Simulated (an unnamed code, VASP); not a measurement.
**One calculation of LaAl2N3, two programs**

Contents of INCAR:

```
SYSTEM = LaAl2N3
PREC = Accurate ; ENCUT = 520
EDIFF = 1E-6 ; ISMEAR = -1
SIGMA = 0.02 ; LREAL = .FALSE.
LASPH = .TRUE. ; NELM = 60
ALGO = Normal ; ISIF = 2
LWAVE = .FALSE. ; LCHARG = .FALSE.
GGA = PE ; NBANDS = 25
```

File KPOINTS:

```
Automatic mesh
0
G
  8 8 8
  0 0 0
```

POSCAR

```
LaAl2N3
1.0
   -1.7203436938      1.7203436938      6.3719730044
    1.7203436938     -1.7203436938      6.3719730044
    1.7203436938      1.7203436938     -6.3719730044
La N Al
1 3 2
Direct
    0.0000000000      0.0000000000      0.0000000000
    0.8164603309      0.8164603309      0.0000000000
    0.1835396691      0.1835396691      0.0000000000
    0.5000000000      0.5000000000      0.0000000000
    0.3283974154      0.3283974154      0.0000000000
    0.6716025846      0.6716025846      0.0000000000
```

Input for the unnamed code:

```yaml
crystal:
  lattice:
    - [-1.7203436938, 1.7203436938, 6.3719730044]
    - [1.7203436938, -1.7203436938, 6.3719730044]
    - [1.7203436938, 1.7203436938, -6.3719730044]
  atoms:
    - { symbol: La, position: [0.0, 0.0, 0.0] }
    - { symbol: "N", position: [0.8164603309, 0.8164603309, 0.0] }
    - { symbol: Al, position: [0.3283974154, 0.3283974154, 0.0] }
    - { symbol: "N", position: [0.1835396691, 0.1835396691, 0.0] }
    - { symbol: Al, position: [0.6716025846, 0.6716025846, 0.0] }
    - { symbol: "N", position: [0.5, 0.5, 0.0] }
kpoints:
  mp_grid: { grid: [8, 8, 8] }
hamiltonian:
  xc: pbe
scf:
  occupations: { method: fermi_dirac, width: 0.02 }
  n_extra_bands: 5
output:
  forces: true
  stress: true
  eigenvalues: true
```

Alike in both runs: task single point; functional PBE; k mesh 8 × 8 × 8; occupations fermi-dirac, width 0.02 eV; no spin polarisation.

```csv
,VASP,unnamed code
version,VASP 6.6.1,unnamed code
potentials or method,"VASP PAW PBE potentials, release 64 (La, N, Al)","plane waves, PAW"
plane-wave cutoff (eV),520,420
valence electrons in the cell,32,32
```

The unnamed code gave:

| Property | Result |
| --- | --- |
| pressure (GPa) | 5.2 |
| rms of the force components (eV/Å) | 0.078 |

Question: Estimate VASP's values.

Answer: Pressure (GPa): 4.9; rms of the force components (eV/Å): 0.084.

The functional is the same, so the differences come from potentials, cutoffs and numerics.

Spin-orbit coupling is off throughout.

Run times:

- unnamed code: 2.4 s of wall time on 2 threads of an Arm Neoverse V2, started by `dft run input.yaml --threads 2 --pin off --max-ram 3686MiB --backend cpu --events-out ev --progress --plain --runs-dir out`.

Each run was timed once on a shared host, so it is rough. A time includes anything else that the run computed. The unnamed code was a development build.
